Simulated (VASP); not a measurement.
A run of VASP 6.6.1 is set up as follows.

File INCAR:

```
PREC = Accurate ; ENCUT = 600
EDIFF = 1E-6 ; ISMEAR = 0
SIGMA = 0.02 ; LREAL = False
LASPH = True ; NELM = 120
ALGO = Normal ; ISIF = 2
LWAVE = False ; LCHARG = False
GGA = PE ; IVDW = 12
NBANDS = 18 ; GGA_COMPAT = False
```

The input KPOINTS:

```
Automatic mesh
0
Gamma
  8 8 8
```

File POSCAR:

```
HfO2
1.0
    0.0000000000      2.5366835068      2.5366835068
    2.5366835068      0.0000000000      2.5366835068
    2.5366835068      2.5366835068      0.0000000000
Hf O
1 2
Direct
    0.0000000000      0.0000000000      0.0000000000
    0.2500000000      0.2500000000      0.2500000000
    0.7500000000      0.7500000000      0.7500000000
```

Potentials or basis: VASP PAW PBE potentials, release 64 (Hf_pv, O).

Run with:

```bash
$ cat potpaw_PBE.64/Hf_pv/POTCAR potpaw_PBE.64/O/POTCAR > POTCAR
$ mpirun -np 1 vasp_std > vasp.out
```

Q: Estimate the pressure.

A: -4.1 GPa.

Q: What does it give for the band gap on the k mesh?

A: 3.80 eV.

Caveat: the cell stands under tension; spin-orbit coupling is left out, which moves the levels of the heavy elements. A k mesh can miss the band edges.

Time and hardware: the PBE+D3(BJ) single point behind this (3 atoms in its input) took 17 s (wall time) on one MPI rank of Intel Xeon 8481C. The host was shared, so the time is rough.
